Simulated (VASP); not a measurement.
Input of a VASP 6.6.1 run:

Contents of INCAR:

```
  PREC = Accurate
  ENCUT = 500
  EDIFF = 1E-6
  ISMEAR = -1
  SIGMA = 0.02
  LREAL = F
  LASPH = T
  NELM = 120
  ALGO = Normal
  ISIF = 2
  LWAVE = F
  LCHARG = F
  GGA = PE
  NBANDS = 21
  GGA_COMPAT = F
```

File KPOINTS:

```
Automatic mesh
0
Gamma
  6 6 4
```

Contents of POSCAR:

```
AlGaAs2
1.0
    3.9082974667      0.0000000000      0.0000000000
    0.0000000000      3.9082974667      0.0000000000
    0.0000000000      0.0000000000      5.5111198924
Al As Ga
1 2 1
Direct
    0.0000000000      0.0000000000      0.0000000000
    0.0000000000      0.5000000000      0.2495261403
    0.5000000000      0.0000000000      0.7504738597
    0.5000000000      0.5000000000      0.5000000000
```

Potentials or basis: VASP PAW PBE potentials, release 64 (Al, As, Ga_d).

Launch:

```bash
$ cat potpaw_PBE.64/Al/POTCAR potpaw_PBE.64/As/POTCAR potpaw_PBE.64/Ga_d/POTCAR > POTCAR
$ mpirun -np 1 vasp_std > vasp.out
```

Predict the band gap on the k mesh.

1.31 eV (least direct gap 1.39 eV).

What does it give for the largest force?

0.070 eV/Å.

Forces in eV/Å, atoms in the order of the input:
```
Al   0.000  0.000  0.000
As   0.000  0.000 -0.070
As   0.000  0.000  0.070
Ga   0.000  0.000  0.000
```

Caveat: the cell differs from its parent crystal (strain -2.7%). A k mesh can miss the band edges.

Run time: the PBE single point behind this (4 atoms in its input) took 55 s of wall time on one MPI rank of Intel Xeon 8481C. The host was shared with other jobs.
